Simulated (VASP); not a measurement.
## Ag2PdS2: relaxation of cell and atoms with PBE

The system is Ag2PdS2.

```
Ag Pd S
1.0
     4.17055    0.00000    0.00000
    -2.08527    3.61180    0.00000
     0.00000    0.00000    6.85530
Ag Pd S
2 1 2
Cartesian
  0.0000 2.4079 4.3744
  2.0853 1.2039 2.4809
  0.0000 0.0000 0.0000
  2.0853 1.2039 5.2064
  0.0000 2.4079 1.6489
```

The cell was generated, and may not be a known phase.

- Program: VASP 6.6.1
- Task: relaxation of cell and atoms
- Functional: PBE
- Potentials or basis: VASP PAW PBE potentials, release 64 (Ag, Pd, S)
- Cutoff: 500 eV
- k mesh: 3 × 3 × 2
- Occupations: gaussian, width 0.15 eV
- Spin: no spin polarisation
- Dipole correction: no
- Further INCAR settings: ALGO = Normal; EDIFF = 1e-07; IBRION = 2; EDIFFG = -0.08; NSW = 36; ISIF = 3

| Quantity | Value |
| --- | --- |
| Relaxed volume | 18.37 Å³/atom |
| Relaxed cell | a = 3.482 Å, b = 3.482 Å, c = 8.749 Å, α = 90.00°, β = 90.00°, γ = 120.00° |
| Space group after relaxing (to 0.1 Å) | P-3m1 (No. 164) |
| Energy gained by relaxing | 275.6 meV/atom |
| Ionic steps | 29 |
| Pressure after relaxing | 0.1 GPa |
| Largest force after relaxing | 0.073 eV/Å |
| Band gap on the k mesh | zero (bands 22 and 23 overlap by 0.25 eV) |

Forces on the atoms (eV/Å):
```
Ag   0.000  0.000 -0.001
Ag   0.000  0.000  0.001
Pd   0.000  0.000  0.000
S    0.000  0.000 -0.073
S    0.000  0.000  0.073
```

Stress tensor (GPa, compression positive):
```
 0.29  0.00  0.00
 0.00  0.29  0.00
 0.00  0.00 -0.14
```

Step by step:
| step | energy change (eV) | largest force (eV/Å) | pressure (GPa) | volume (Å³) |
| --- | --- | --- | --- | --- |
| 1 | 0.0000 | 1.1938 | -4.54 | 103.26 |
| 2 | -0.3021 | 1.5515 | -0.04 | 94.75 |
| 3 | -0.3655 | 1.7946 | 5.01 | 88.87 |
| 4 | -0.5368 | 1.6442 | 5.34 | 87.64 |
| 5 | -0.8383 | 0.7753 | 8.06 | 83.98 |
| 6 | -1.0311 | 0.4233 | 0.80 | 89.49 |
| 7 | -1.0395 | 0.3421 | -0.82 | 91.08 |
| 8 | -1.0541 | 0.2675 | -0.67 | 90.91 |
| 9 | -1.0837 | 0.1342 | -0.08 | 90.40 |
| 10 | -1.0643 | 0.5754 | 1.70 | 89.33 |
| 11 | -1.0898 | 0.1567 | 0.39 | 90.07 |
| 12 | -1.1026 | 0.1524 | -0.03 | 90.60 |
| 13 | -1.1290 | 0.1317 | -1.09 | 92.09 |
| 14 | -1.1442 | 0.2816 | -2.70 | 94.70 |
| 15 | -1.1477 | 0.2939 | -2.65 | 94.67 |
| 16 | -1.1578 | 0.3319 | -2.49 | 94.59 |
| 17 | -1.1761 | 0.4172 | -2.12 | 94.37 |
| 18 | -1.2018 | 0.6358 | -1.26 | 93.71 |
| 19 | -1.1897 | 1.3692 | 1.50 | 91.53 |
| 20 | -1.2110 | 0.8334 | -0.61 | 93.19 |
| 21 | -1.2153 | 1.0861 | 0.34 | 92.43 |
| 22 | -1.2398 | 1.1045 | 0.33 | 92.37 |
| 23 | -1.2449 | 1.1197 | 0.43 | 92.22 |
| 24 | -1.2855 | 0.8975 | -0.05 | 92.45 |
| 25 | -1.3563 | 0.3391 | -1.17 | 93.16 |
| 26 | -1.3304 | 0.3490 | -2.21 | 94.58 |
| 27 | -1.3675 | 0.0961 | -1.78 | 93.75 |
| 28 | -1.3682 | 0.1051 | -1.68 | 93.64 |
| 29 | -1.3780 | 0.0734 | 0.14 | 91.87 |

Final structure:
```xyz
5
Lattice="3.4821 0.0000 0.0000 -1.7410 3.0156 0.0000 0.0000 0.0000 8.7490" Properties=species:S:1:pos:R:3 pbc="T T T"
Ag    0.0000    2.0104    5.3703
Ag    1.7410    1.0052    3.3786
Pd    0.0000    0.0000    0.0000
S     1.7410    1.0052    7.3907
S     0.0000    2.0104    1.3583
```

Levels at points of the mesh, in eV from the Fermi level:
```csv
k point,band 19,band 20,band 21,band 22,band 23,band 24,band 25,band 26
"(0.00, 0.00, 0.00)",-2.93,-1.60,-0.86,-0.86,1.47,1.47,4.12,5.31
"(0.00, 0.00, 0.50)",-2.34,-1.16,-0.81,-0.81,1.46,1.46,2.76,5.12
```

Run time: 8.4 min on 1 thread of Intel Xeon 8481C (shared host), peak memory 0.22 GiB.

Caveat: the k points lie up to 0.69 Å⁻¹ apart in the final cell; a cell axis changed by over 15 % at a fixed basis, so the end point is rough; the relaxation stopped at a loose force limit of 0.08 eV/Å, so its end isn't a converged minimum.
